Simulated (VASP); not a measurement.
Here is a VASP 6.6.1 calculation.

The input INCAR:

```
SYSTEM = TiO2
PREC = Accurate
ENCUT = 600
EDIFF = 1E-6
ISMEAR = 0
SIGMA = 0.01
LREAL = .FALSE.
LASPH = .TRUE.
NELM = 120
ALGO = Normal
ISIF = 2
LWAVE = .FALSE.
LCHARG = .FALSE.
NBANDS = 33
GGA_COMPAT = .FALSE.
```

The input KPOINTS:

```
regular mesh
0
G
  4 4 3
  0 0 0
```

POSCAR

```
TiO2
1.0
    2.7060340000     -2.7066550000      0.0000000000
    2.7060340000      2.7066550000      0.0000000000
   -2.6335310000      0.0000000000      4.7966370000
Ti O
2 4
Direct
    0.1341100000      0.8658900000      0.2500000000
    0.8658900000      0.1341100000      0.7500000000
    0.3312210000      0.0887550000      0.6671490000
    0.6687790000      0.9112450000      0.3328510000
    0.9112450000      0.6687790000      0.8328510000
    0.0887550000      0.3312210000      0.1671490000
```

Potentials or basis: VASP PAW LDA potentials, release 64 (Ti_sv, O).

Command:

```sh
$ cat potpaw_LDA.64/Ti_sv/POTCAR potpaw_LDA.64/O/POTCAR > POTCAR
$ mpirun -np 1 vasp_std > vasp.out
```

Question: Estimate the pressure.

Answer: -12.1 GPa.

Question: What does it give for the largest force?

Answer: 0.308 eV/Å.

Question: What does it give for the band gap on the k mesh?

Answer: 1.95 eV (least direct gap 2.30 eV).

Forces on the atoms (eV/Å):
```
Ti   0.000  0.063  0.000
Ti   0.000 -0.063  0.000
O    0.012 -0.047 -0.304
O   -0.012  0.047  0.304
O   -0.012 -0.047  0.304
O    0.012  0.047 -0.304
```

Caveat: the k points lie up to 0.44 Å⁻¹ apart. A k mesh can miss the band edges.

Timing: the LDA single point behind this (6 atoms in its input) took 45 s of wall time on one MPI rank of Intel Xeon (Emerald Rapids). The host was shared with other jobs, which can slow a run.
